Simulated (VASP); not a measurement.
Wanted: the native input for a VASP 6.6.1 run.

| Quantity | Value |
| --- | --- |
| Task | relaxation of cell and atoms |
| Functional | PBE |
| Potentials or basis | VASP PAW PBE potentials, release 64 (Ni, Si) |
| Cutoff | 600 eV |
| k mesh | 15 × 15 × 15 |
| Occupations | fermi-dirac, width 0.1 eV |
| Spin | no spin polarisation |
| Target pressure | 0.077 GPa |
| Dipole correction | no |
| Further INCAR settings | ALGO = Normal; EDIFF = 1e-06; IBRION = 2; EDIFFG = -0.005; NSW = 32; ISIF = 3 |

The structure of Si2Ni (MoSi2 type) lies in POSCAR:

```
Si2Ni
1.0
   -1.6554647372      1.6554647372      3.5184678332
    1.6554647372     -1.6554647372      3.5184678332
    1.6554647372      1.6554647372     -3.5184678332
Ni Si
1 2
Direct
    0.0000000000      0.0000000000      0.0000000000
    0.3321079378      0.3321079378      0.0000000000
   -0.3321079378     -0.3321079378      0.0000000000
```

The input as run:

INCAR

```
SYSTEM = Si2Ni
PREC     = Accurate       ! precision mode
ENCUT    = 600            ! plane-wave cutoff, eV
EDIFF    = 1E-6           ! SCF threshold, eV
ISMEAR   = -1             ! smearing method
SIGMA    = 0.1            ! smearing width, eV
LREAL    = .FALSE.        ! projectors in reciprocal space
LASPH    = .TRUE.         ! aspherical terms in the spheres
NELM     = 80             ! most SCF steps
ALGO     = Normal         ! electronic algorithm
ISIF     = 3              ! what is computed and relaxed
LWAVE    = .FALSE.        ! write WAVECAR
LCHARG   = .FALSE.        ! write CHGCAR
GGA      = PE             ! functional
IBRION   = 2              ! ionic algorithm
NSW      = 32             ! ionic steps
EDIFFG   = -0.005         ! ionic threshold
PSTRESS  = 0.77
```

KPOINTS

```
regular mesh
0
G
  15 15 15
  0 0 0
```

Potentials or basis: VASP PAW PBE potentials, release 64 (Ni, Si).

Run with:

```console
$ cat potpaw_PBE.64/Ni/POTCAR potpaw_PBE.64/Si/POTCAR > POTCAR
$ mpirun -np 1 vasp_std > vasp.out
```

Results of the run:

```json
{"Relaxed volume": "12.85 Å³/atom", "Relaxed cell": "a = 4.228 Å, b = 4.228 Å, c = 4.228 Å, α = 133.92°, β = 133.92°, γ = 67.22°", "Space group after relaxing (to 0.1 Å)": "I4/mmm (No. 139)", "Energy change on relaxing (the run minimises the enthalpy)": "-0.0 meV/atom", "Ionic steps": "4", "Pressure after relaxing": "0.1 GPa", "Band gap on the k mesh": "zero (bands 9 and 10 overlap by 2.23 eV)"}
```

Caveat: the cell is relaxed towards a set pressure, so the run minimises the enthalpy, not the energy.

Wall time 6.4 min on 1 thread of Intel(R) Xeon(R) Platinum 8375C CPU @ 2.90GHz (Ice Lake), on a shared host, peak memory 0.36 GiB.
